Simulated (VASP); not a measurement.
# Ta3Se (P6_3/mmc) in VASP: a series of runs

Runs on Ta3Se. Level: r2SCAN. Tasks: relaxation of cell and atoms, single point.

All numbers are computed with VASP 6.6.1; they aren't measurements. Logs are shortened: lines on timing, memory, paths and dates and some standing lists are left out, and cuts for length are marked.

**1. The cell of the first run**

Symmetry: P6_3/mmc, No. 194, hexagonal system. The conventional cell has a = 6.058 Å, b = 6.058 Å, c = 4.862 Å, α = 90.00°, β = 90.00°, γ = 120.00°. Within 3.9 Å of Ta (site symmetry mm2) lie 4 Se at 2.99 to 3.03 Å and 8 Ta at 3.00 to 3.03 Å. Within 3.9 Å of Se (site symmetry -6m2) lie 12 Ta at 2.99 to 3.03 Å.

**2. Relaxation of cell and atoms, r2SCAN**

Contents of POSCAR:

```
Ta3Se
1.0
    6.0575186223      0.0000000000      0.0000000000
   -3.0287593112      5.2459650108      0.0000000000
    0.0000000000      0.0000000000      4.8620933230
Ta Se
6 2
Direct
    0.8330000000      0.6660000000      0.2500000000
    0.1670000000      0.8330000000      0.7500000000
    0.3340000000      0.1670000000      0.2500000000
    0.1670000000      0.3340000000      0.7500000000
    0.8330000000      0.1670000000      0.2500000000
    0.6660000000      0.8330000000      0.7500000000
    0.3333333333      0.6666666667      0.2500000000
    0.6666666667      0.3333333333      0.7500000000
```

Contents of INCAR.step1:

```
SYSTEM = Ta3Se
  PREC = Accurate
  ENCUT = 600
  ISMEAR = 0
  SIGMA = 0.1
  LREAL = .FALSE.
  LASPH = .TRUE.
  NELM = 60
  GGA = PE
  ALGO = Normal
  EDIFF = 1E-4
  LWAVE = .TRUE.
  LCHARG = .FALSE.
```

Contents of INCAR.step2:

```
SYSTEM = Ta3Se
  PREC = Accurate
  ENCUT = 600
  EDIFF = 1E-7
  ISMEAR = 0
  SIGMA = 0.1
  LREAL = .FALSE.
  LASPH = .TRUE.
  NELM = 60
  ALGO = Normal
  ISIF = 3
  LWAVE = .FALSE.
  LCHARG = .FALSE.
  METAGGA = R2SCAN
  LMIXTAU = .TRUE.
  IBRION = 2
  NSW = 90
  EDIFFG = -0.04
  ISTART = 1
```

Contents of KPOINTS:

```
Automatic mesh
0
G
  3 3 4
  0 0 0
```

Potentials or basis: VASP PAW PBE potentials, release 64 (Ta_pv, Se).

Command:

```bash
$ cat potpaw_PBE.64/Ta_pv/POTCAR potpaw_PBE.64/Se/POTCAR > POTCAR
$ cp INCAR.step1 INCAR
$ mpirun -np 1 vasp_std > vasp.out
$ cp INCAR.step2 INCAR
$ mpirun -np 1 vasp_std > vasp.out
```

OUTCAR:

```text
SYSTEM = Ta3Se
   PREC = Accurate
   ENCUT = 600
   EDIFF = 1E-7
   ISMEAR = 0
   LREAL = .FALSE.
   LASPH = .TRUE.
   NELM = 60
   ISIF = 3
   METAGGA = R2SCAN
   IBRION = 2
   NSW = 90
   EDIFFG = -0.04
   ISTART = 1

 ion  position               nearest neighbor table
   1  0.833  0.666  0.250-   8 2.99   8 2.99   2 3.00   2 3.00   6 3.00   6 3.00   3 3.02   5 3.02
                             7 3.03   7 3.03   3 3.03   5 3.03
   2  0.167  0.833  0.750-   7 2.99   7 2.99   1 3.00   1 3.00   3 3.00   3 3.00   6 3.02   4 3.02
                             8 3.03   8 3.03   6 3.03   4 3.03
   3  0.334  0.167  0.250-   8 2.99   8 2.99   2 3.00   2 3.00   4 3.00   4 3.00   1 3.02   5 3.02
                             7 3.03   7 3.03   1 3.03   5 3.03
   4  0.167  0.334  0.750-   7 2.99   7 2.99   5 3.00   5 3.00   3 3.00   3 3.00   6 3.02   2 3.02
                             8 3.03   8 3.03   6 3.03   2 3.03
   5  0.833  0.167  0.250-   8 2.99   8 2.99   4 3.00   4 3.00   6 3.00   6 3.00   3 3.02   1 3.02
                             7 3.03   7 3.03   3 3.03   1 3.03
   6  0.666  0.833  0.750-   7 2.99   7 2.99   5 3.00   5 3.00   1 3.00   1 3.00   4 3.02   2 3.02
                             8 3.03   8 3.03   4 3.03   2 3.03
   7  0.333  0.667  0.250-   2 2.99   2 2.99   6 2.99   6 2.99   4 2.99   4 2.99   1 3.03   3 3.03
                             5 3.03   5 3.03   1 3.03   3 3.03
   8  0.667  0.333  0.750-   5 2.99   5 2.99   3 2.99   3 2.99   1 2.99   1 2.99   4 3.03   6 3.03
                             2 3.03   2 3.03   4 3.03   6 3.03

  LATTYP: Found a hexagonal cell.
 ALAT       =     6.0575186223
 C/A-ratio  =     0.8026542923

  Lattice vectors:

 A1 = (   6.0575186223,   0.0000000000,   0.0000000000)
 A2 = (  -3.0287593112,   5.2459650108,   0.0000000000)
 A3 = (   0.0000000000,   0.0000000000,   4.8620933230)

Analysis of symmetry for initial positions (statically):
=====================================================================
 Subroutine PRICEL returns:
 Original cell was already a primitive cell.

 Routine SETGRP: Setting up the symmetry group for a
 hexagonal supercell.

 Subroutine GETGRP returns: Found 24 space group operations
 (whereof 12 operations were pure point group operations)
 out of a pool of 24 trial point group operations.

The static configuration has the point symmetry D_3d.
 The point group associated with its full space group is D_6h.

Analysis of symmetry for dynamics (positions and initial velocities):
=====================================================================
 Subroutine PRICEL returns:
 Original cell was already a primitive cell.

 Routine SETGRP: Setting up the symmetry group for a
 hexagonal supercell.

 Subroutine GETGRP returns: Found 24 space group operations
 (whereof 12 operations were pure point group operations)
 out of a pool of 24 trial point group operations.

The dynamic configuration has the point symmetry D_3d.
 The point group associated with its full space group is D_6h.

 Subroutine INISYM returns: Found 24 space group operations
 (whereof 12 operations are pure point group operations),
 and found     1 'primitive' translations

----------------------------------------------------------------------------------------

                                     Primitive cell

  volume of cell :     154.5053

  direct lattice vectors                    reciprocal lattice vectors
     6.057518622  0.000000000  0.000000000     0.165084098  0.095311349  0.000000000
    -3.028759311  5.245965011  0.000000000     0.000000000  0.190622697  0.000000000
     0.000000000  0.000000000  4.862093323     0.000000000  0.000000000  0.205672729

  length of vectors
     6.057518622  6.057518622  4.862093323     0.190622697  0.190622697  0.205672729

  position of ions in fractional coordinates (direct lattice)
     0.833000000  0.666000000  0.250000000
     0.167000000  0.833000000  0.750000000
     0.334000000  0.167000000  0.250000000
     0.167000000  0.334000000  0.750000000
     0.833000000  0.167000000  0.250000000
     0.666000000  0.833000000  0.750000000
     0.333333333  0.666666667  0.250000000
     0.666666667  0.333333333  0.750000000

  ion indices of the primitive-cell ions
   primitive index   ion index
                 1           1
                 2           2
                 3           3
                 4           4
                 5           5
                 6           6
                 7           7
                 8           8

----------------------------------------------------------------------------------------

 KPOINTS: Automatic mesh

Automatic generation of k-mesh.
 Grid dimensions read from file:
 generate k-points for:    3    3    4

 Generating k-lattice:

  Cartesian coordinates                     Fractional coordinates (reciprocal lattice)
     0.055028033  0.031770450  0.000000000     0.333333333  0.000000000  0.000000000
     0.000000000  0.063540899  0.000000000     0.000000000  0.333333333  0.000000000
     0.000000000  0.000000000  0.051418182     0.000000000  0.000000000  0.250000000

  Length of vectors
     0.063540899  0.063540899  0.051418182

  Shift w.r.t. Gamma in fractional coordinates (k-lattice)
     0.000000000  0.000000000  0.000000000

 Subroutine IBZKPT returns following result:
 ===========================================

 Found      9 irreducible k-points:

 Following reciprocal coordinates:
            Coordinates               Weight
  0.000000  0.000000  0.000000      1.000000
  0.333333  0.000000  0.000000      6.000000
  0.333333  0.333333  0.000000      2.000000
  0.000000  0.000000  0.250000      2.000000
  0.333333  0.000000  0.250000     12.000000
  0.333333  0.333333  0.250000      4.000000
  0.000000  0.000000  0.500000      1.000000
  0.333333  0.000000  0.500000      6.000000
  0.333333  0.333333  0.500000      2.000000
   k-points           NKPTS =      9   k-points in BZ     NKDIM =      9   number of bands    NBANDS=     46
   number of dos      NEDOS =    301   number of ions     NIONS =      8
   total plane-waves  NPLWV =  92160
   dimension x,y,z NGX =    48 NGY =   48 NGZ =   40
   dimension x,y,z NGXF=    96 NGYF=   96 NGZF=   80
   ions per type =               6   2
   NGX,Y,Z   is equivalent  to a cutoff of  13.17, 13.17, 13.68 a.u.
   NGXF,Y,Z  is equivalent  to a cutoff of  26.35, 26.35, 27.35 a.u.
 SYSTEM =  Ta3Se
   PREC   = accura    normal or accurate (medium, high low for compatibility)
   ISTART =      1    job   : 0-new  1-cont  2-samecut
   ICHARG =      0    charge: 1-file 2-atom 10-const
   ISPIN  =      1    spin polarized calculation?
   LNONCOLLINEAR =      F non collinear calculations
   LSORBIT =      F    spin-orbit coupling
   LASPH  =      T    aspherical Exc in radial PAW
   ENCUT  =  600.0 eV  44.10 Ry    6.64 a.u.  12.10 12.10  9.71*2*pi/ulx,y,z
   NELM   =     60;   NELMIN=  2; NELMDL=  0     # of ELM steps
   EDIFF  = 0.1E-06   stopping-criterion for ELM
   LREAL  =      F    real-space projection
   EDIFFG = -.4E-01   stopping-criterion for IOM
   NSW    =     90    number of steps for IOM
   IBRION =      2    ionic relax: 0-MD 1-quasi-New 2-CG
   NFREE  =      1    steps in history (QN), initial steepest desc. (CG)
   ISIF   =      3    stress and relaxation
   ISYM   =      2    0-nonsym 1-usesym 2-fastsym
   POTIM  = 0.5000    time-step for ionic-motion
   TEBEG  =    0.0;   TEEND  =   0.0 temperature during run
   PSTRESS=    0.0 pullay stress
   NELECT =      78.0000    total number of electrons
   NUPDOWN=      -1.0000    fix difference up-down
   EMIN   =  10.00;   EMAX   =-10.00  energy-range for DOS
   EFERMI =   0.00;   METHOD = LEGACY
   ISMEAR =     0;   SIGMA  =   0.10  broadening in eV -4-tet -1-fermi 0-gaus
   EFERMI_NEDOS =   21; number of points for ismear=-14 and -15
   IALGO  =     38    algorithm
   IMIX   =      4    mixing-type and parameters
     AMIX     =   0.40;   BMIX     =  1.00
     AMIX_MAG =   1.60;   BMIX_MAG =  1.00
  volume/ion in A,a.u.               =      19.31       130.33
  Fermi-wavevector in a.u.,A,eV,Ry     =   1.303543  2.463338 23.119336  1.699223
  Thomas-Fermi vector in A             =   2.434538
   LORBIT       =      0    0 simple, 1 ext, 2 COOP (PROOUT), +10 PAW based schemes
   METAGGA = R2SCAN    functional components
   LHFCALC =     F    Hartree Fock is set to
   AEXX    =    0.0000 exact exchange contribution
   IVDW    =     0    specifies the selected vdW correction
   LEPSILON=     F    determine dielectric tensor
   LRPA    =     F    only Hartree local field effects (RPA)
 conjugate gradient relaxation of ions
 non-spin polarized calculation
 Gauss-broadening in eV      SIGMA  =   0.10
  energy-cutoff  :      600.00
  volume of cell :      154.51
 maximum number of plane-waves:      5181
   NGX = 25   NGY = 25   NGZ = 19

--------------------------------------- Ionic step        1  -------------------------------------------

 number of electron      78.0000007 magnetization

 Free energy of the ion-electron system (eV)
  ---------------------------------------------------
  ext. energy  EPLUGINS =         0.00000000
  ---------------------------------------------------
  free energy    TOTEN  =      -317.40504288 eV

  energy without entropy =     -317.37644192  energy(sigma->0) =     -317.39074240

------------------------ aborting loop because EDIFF is reached ----------------------------------------

  FORCE on cell =-STRESS in cart. coord.  units (eV):
  Direction    XX          YY          ZZ          XY          YZ          ZX
  --------------------------------------------------------------------------------------
  -------------------------------------------------------------------------------------
  Total      -16.3025250    -16.3025250     -8.1245114      0.0000000      0.0000000      0.0000000
  in kB     -169.0526644   -169.0526644    -84.2489307      0.0000000      0.0000000      0.0000000
  external PRESSURE =    -140.7847532 kB  Pullay stress =       0.0000000 kB

 VOLUME and BASIS-vectors are now :
 -----------------------------------------------------------------------------
  energy-cutoff  :      600.00
  volume of cell :      154.51
      direct lattice vectors                 reciprocal lattice vectors
     6.057518622  0.000000000  0.000000000     0.165084098  0.095311349  0.000000000
    -3.028759311  5.245965011  0.000000000     0.000000000  0.190622697  0.000000000
     0.000000000  0.000000000  4.862093323     0.000000000  0.000000000  0.205672729
[... 253 lines left out ...]
 POSITION                                       TOTAL-FORCE (eV/Angst)
 -----------------------------------------------------------------------------------
      2.88476      3.38775      1.22800        -0.000000      0.120716     -0.000000
     -1.49150      4.19215      3.68400        -0.104543      0.060358     -0.000000
      1.39326      0.80440      1.22800        -0.104543     -0.060358      0.000000
     -0.00000      1.60880      3.68400         0.000000     -0.120716      0.000000
      4.37626      0.80440      1.22800         0.104543     -0.060358      0.000000
      1.49150      4.19215      3.68400         0.104543      0.060358     -0.000000
     -0.00000      3.33103      1.22800         0.000000     -0.000000      0.000000
      2.88476      1.66552      3.68400        -0.000000     -0.000000      0.000000
 -----------------------------------------------------------------------------------
    total drift:                                0.000000     -0.000000      0.000000

  FREE ENERGIE OF THE ION-ELECTRON SYSTEM (eV)
  ---------------------------------------------------
  free  energy   TOTEN  =      -318.5837068143 eV

  energy  without entropy=     -318.5541596372  energy(sigma->0) =     -318.56893323

--------------------------------------- Ionic step        8  -------------------------------------------

 number of electron      78.0000014 magnetization

 Free energy of the ion-electron system (eV)
  ---------------------------------------------------
  ext. energy  EPLUGINS =         0.00000000
  ---------------------------------------------------
  free energy    TOTEN  =      -318.59500515 eV

  energy without entropy =     -318.56899871  energy(sigma->0) =     -318.58200193

 E-fermi :   7.1502     XC(G=0): -13.3622

 val. band max:        7.1287258711   @ k =   0.0000   0.0000   0.5000
 cond. band min:       7.2015453683   @ k =   0.3333   0.3333   0.5000
 fundamental gap:      0.0728194972
 Fermi energy:         7.1501880483

 k-point     1 :       0.0000    0.0000    0.0000
  band No.  band energies     occupation
      1     -29.1469      2.00000
      2     -28.9458      2.00000
      3     -28.9103      2.00000
      4     -28.8247      2.00000
      5     -28.8247      2.00000
      6     -28.7461      2.00000
[... 452 lines left out ...]
 POSITION                                       TOTAL-FORCE (eV/Angst)
 -----------------------------------------------------------------------------------
      2.87275      3.37477      1.22342        -0.000000      0.027307     -0.000000
     -1.48626      4.17526      3.67027        -0.023648      0.013653     -0.000000
      1.38649      0.80049      1.22342        -0.023648     -0.013653      0.000000
     -0.00000      1.60098      3.67027         0.000000     -0.027307      0.000000
      4.35901      0.80049      1.22342         0.023648     -0.013653      0.000000
      1.48626      4.17526      3.67027         0.023648      0.013653     -0.000000
     -0.00000      3.31717      1.22342         0.000000      0.000000      0.000000
      2.87275      1.65858      3.67027         0.000000     -0.000000      0.000000
 -----------------------------------------------------------------------------------
    total drift:                                0.000000     -0.000000      0.000000

  FREE ENERGIE OF THE ION-ELECTRON SYSTEM (eV)
  ---------------------------------------------------
  free  energy   TOTEN  =      -318.5950051486 eV

  energy  without entropy=     -318.5689987149  energy(sigma->0) =     -318.58200193

 reached required accuracy - stopping structural energy minimisation
```

Wall time 30 min (1 thread of Intel Xeon 8259CL, shared host); peak memory 0.37 GiB.

What came out:

```
Free energy                           : -318.5950 eV
Relaxed volume                        : 17.49 Å³/atom
Relaxed cell                          : a = 5.746 Å, b = 5.746 Å, c = 4.894 Å, α = 90.00°, β = 90.00°, γ = 120.00°
Space group after relaxing (to 0.1 Å) : P6_3/mmc (No. 194)
Energy gained by relaxing             : 148.7 meV/atom
Ionic steps                           : 8
Pressure after relaxing               : 0.0 GPa
Largest force after relaxing          : 0.027 eV/Å
Band gap on the k mesh                : zero (bands 39 and 40 overlap by 0.77 eV)
```

Forces on the atoms (eV/Å):
```
Ta   0.000  0.027  0.000
Ta  -0.024  0.014  0.000
Ta  -0.024 -0.014  0.000
Ta   0.000 -0.027  0.000
Ta   0.024 -0.014  0.000
Ta   0.024  0.014  0.000
Se   0.000  0.000  0.000
Se   0.000  0.000  0.000
```

Step by step:
| step | energy change (eV) | largest force (eV/Å) | pressure (GPa) | volume (Å³) |
| --- | --- | --- | --- | --- |
| 1 | 0.0000 | 1.2942 | -14.08 | 154.51 |
| 2 | 0.9633 | 1.0218 | 39.05 | 119.47 |
| 3 | -0.9943 | 0.8817 | 1.47 | 138.15 |
| 4 | -0.9969 | 0.8497 | 2.27 | 137.54 |
| 5 | -1.1824 | 0.1453 | 1.51 | 138.87 |
| 6 | -1.1846 | 0.0408 | 1.49 | 138.75 |
| 7 | -1.1787 | 0.1207 | -2.02 | 141.60 |
| 8 | -1.1900 | 0.0273 | 0.02 | 139.90 |

Final structure:
```
Ta Se
1.0
     5.74550    0.00000    0.00000
    -2.87275    4.97575    0.00000
     0.00000    0.00000    4.89370
Ta Se
6 2
Direct
  0.83912 0.67824 0.25000
  0.16088 0.83912 0.75000
  0.32176 0.16088 0.25000
  0.16088 0.32176 0.75000
  0.83912 0.16088 0.25000
  0.67824 0.83912 0.75000
  0.33333 0.66667 0.25000
  0.66667 0.33333 0.75000
```

Caveat: the k points lie up to 0.42 Å⁻¹ apart in the final cell, too coarse for converged energies and pressures of a metal; the PAW data sets were made with another functional, which shifts forces and pressure a little; spin-orbit coupling is left out, which moves the levels of the heavy elements.

**3. Single point, r2SCAN**

POSCAR is that of step 2.

Contents of INCAR.step1:

```
SYSTEM = Ta3Se
PREC = Accurate
ENCUT = 550
ISMEAR = 0
SIGMA = 0.1
LREAL = .False.
LASPH = .True.
NELM = 120
NBANDS = 49
GGA = PE
ALGO = Normal
EDIFF = 1E-5
LWAVE = .True.
LCHARG = .False.
GGA_COMPAT = .False.
```

Contents of INCAR.step2:

```
SYSTEM = Ta3Se
PREC = Accurate
ENCUT = 550
EDIFF = 1E-6
ISMEAR = 0
SIGMA = 0.1
LREAL = .False.
LASPH = .True.
NELM = 120
ALGO = Normal
ISIF = 2
LWAVE = .False.
LCHARG = .True.
METAGGA = R2SCAN
LMIXTAU = .True.
LELF = .True.
LVHAR = .True.
NBANDS = 49
ISTART = 1
GGA_COMPAT = .False.
```

Contents of KPOINTS:

```
regular mesh
0
Gamma
  3 3 4
  0 0 0
```

Potentials or basis: VASP PAW PBE potentials, release 64 (Ta_pv, Se).

Command:

```bash
$ cat potpaw_PBE.64/Ta_pv/POTCAR potpaw_PBE.64/Se/POTCAR > POTCAR
$ cp INCAR.step1 INCAR
$ mpirun -np 1 vasp_std > vasp.out
$ cp INCAR.step2 INCAR
$ mpirun -np 1 vasp_std > vasp.out
```

It took 6.6 min on 1 thread of Oxide Virtual Turin-like, shared host; peak memory 0.31 GiB.

The run converged. Its results:

```
Free energy            : -317.4029 eV
Pressure               : -14.1 GPa
Largest force          : 1.294 eV/Å
Band gap on the k mesh : zero (bands 39 and 40 overlap by 0.66 eV)
```

Forces in eV/Å, atoms in the order of the input:
```
Ta   0.000  1.294  0.000
Ta  -1.121  0.647  0.000
Ta  -1.121 -0.647  0.000
Ta   0.000 -1.294  0.000
Ta   1.121 -0.647  0.000
Ta   1.121  0.647  0.000
Se   0.000  0.000  0.000
Se   0.000  0.000  0.000
```

Stress tensor (GPa, compression positive):
```
-16.90   0.00   0.00
  0.00 -16.90   0.00
  0.00   0.00  -8.42
```

Levels at points of the mesh, in eV from the Fermi level:
```
           k point  band 36  band 37  band 38  band 39  band 40  band 41  band 42  band 43
(0.00, 0.00, 0.00)    -1.90    -0.27    -0.01    -0.01     0.50     0.55     1.13     1.13
(0.00, 0.00, 0.50)    -1.36    -1.36    -1.36    -0.12    -0.12     1.62     1.62     1.62
```

Caveat: the k points lie up to 0.40 Å⁻¹ apart, too coarse for converged energies and pressures of a metal; the PAW data sets were made with another functional, which shifts forces and pressure a little; spin-orbit coupling is left out, which moves the levels of the heavy elements.

(Part 1 of 2 ends here.)

The gap in the log of VASP goes by the Fermi energy; the results here count the filled bands.